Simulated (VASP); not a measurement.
Set up this calculation in VASP 6.6.1, as the native input.

* Task: single point
* Functional: PBE
* Dispersion: D3(BJ)
* Potentials or basis: VASP PAW PBE potentials, release 64 (F, C, H)
* Cutoff: 520 eV
* k mesh: 3 × 4 × 1
* Occupations: gaussian, width 0.1 eV
* Spin: no spin polarisation
* Dipole correction: yes
* Further INCAR settings: ALGO = Normal; EDIFF = 1e-06; NBANDS = 18

The structure of F2CH2 lies in POSCAR:

```
H2CF2
1.0
    6.3710095759      0.0000000000      0.0000000000
    0.0000000000      5.1100856935      0.0000000000
    0.0000000000      0.0000000000     26.1537321639
F C H
2 1 2
Direct
   -0.2419954390     -0.0405151505      0.7162022267
   -0.2477847739      0.1766630730      0.6423988558
   -0.2435269861     -0.0792617215      0.6650930877
   -0.3878935474     -0.1779276630      0.6525075959
   -0.0976104670     -0.1720578495      0.6518215611
```

One way to write it, as run:

INCAR

```
SYSTEM = H2CF2
  PREC = Accurate
  ENCUT = 520
  EDIFF = 1E-6
  ISMEAR = 0
  SIGMA = 0.1
  LREAL = .FALSE.
  LASPH = .TRUE.
  NELM = 80
  ALGO = Normal
  ISIF = 2
  LWAVE = .FALSE.
  LCHARG = .FALSE.
  LDIPOL = .TRUE.
  IDIPOL = 3
  DIPOL = 0.5 0.5 0.666
  GGA = PE
  IVDW = 12
  NBANDS = 18
```

KPOINTS

```
Automatic mesh
0
G
  3 4 1
  0 0 0
```

Potentials or basis: VASP PAW PBE potentials, release 64 (F, C, H).

Command:

```sh
$ cat potpaw_PBE.64/F/POTCAR potpaw_PBE.64/C/POTCAR potpaw_PBE.64/H/POTCAR > POTCAR
$ mpirun -np 1 vasp_std > vasp.out
```

Results of the run:

The largest force is 1.559 eV/Å, the gap between the frontier levels is 7.08 eV, direct and the dispersion energy per atom is -0.010 eV.

Wall time 3.8 min on 1 thread of AMD EPYC 7R43 64-Core Processor (Zen 3), on a shared host, peak memory 0.75 GiB.
